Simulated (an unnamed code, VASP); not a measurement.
**Sn3P4: VASP beside the unnamed code**

```xyz
7
Lattice="5.3412 0.0000 0.0000 0.0000 5.3412 0.0000 0.0000 0.0000 6.7255" Properties=species:S:1:pos:R:3 pbc="T T T"
Sn    2.6706    2.6706    0.0000
Sn    0.0000    2.6706    0.0000
Sn    2.6706    0.0000    0.0000
P     0.9782    0.9782    3.3628
P     4.3630    4.3630    3.3628
P     4.3630    0.9782    3.3628
P     0.9782    4.3630    3.3628
```

Alike in both runs: task relaxation of cell and atoms; functional PBE; k mesh 4 × 4 × 4; occupations gaussian, width 0.1 eV; no spin polarisation.

|  | VASP | unnamed code |
| --- | --- | --- |
| version | VASP 6.6.1 | unnamed code |
| potentials or method | VASP PAW PBE potentials, release 64 (Sn_d, P), cutoff 600 eV | scalar-relativistic, plane waves, PAW |
| valence electrons in the cell | 62 | 62 |

VASP gave:

- gap on the k mesh at the Fermi level, each at its own relaxed structure (eV): none
- relaxed volume (Å³/atom): 22.69
- relaxed cell length with the largest relative difference (Å): 3.884

Problem. Estimate the unnamed code's values.

Solution. gap on the k mesh at the Fermi level, each at its own relaxed structure (eV): none; relaxed volume (Å³/atom): 22.61; relaxed cell length with the largest relative difference (Å): 3.869.

A gap of «none» marks a metal or a gap that the smearing closes.

Noted on VASP's run: the volume moved by over 15 %.

How long it took:

- unnamed code: 143 s of wall time on 1 thread of an Arm Neoverse V1, started by `dft run input.yaml --threads 1 --pin off --max-ram 2560MiB --backend cpu --events-out ev --progress --plain --runs-dir out`.

Each run was timed once on a host shared with other jobs, which can slow it. The unnamed code's time covers its whole relaxation, of 15 steps. The unnamed code was a development build. These times show the scale of the cost.
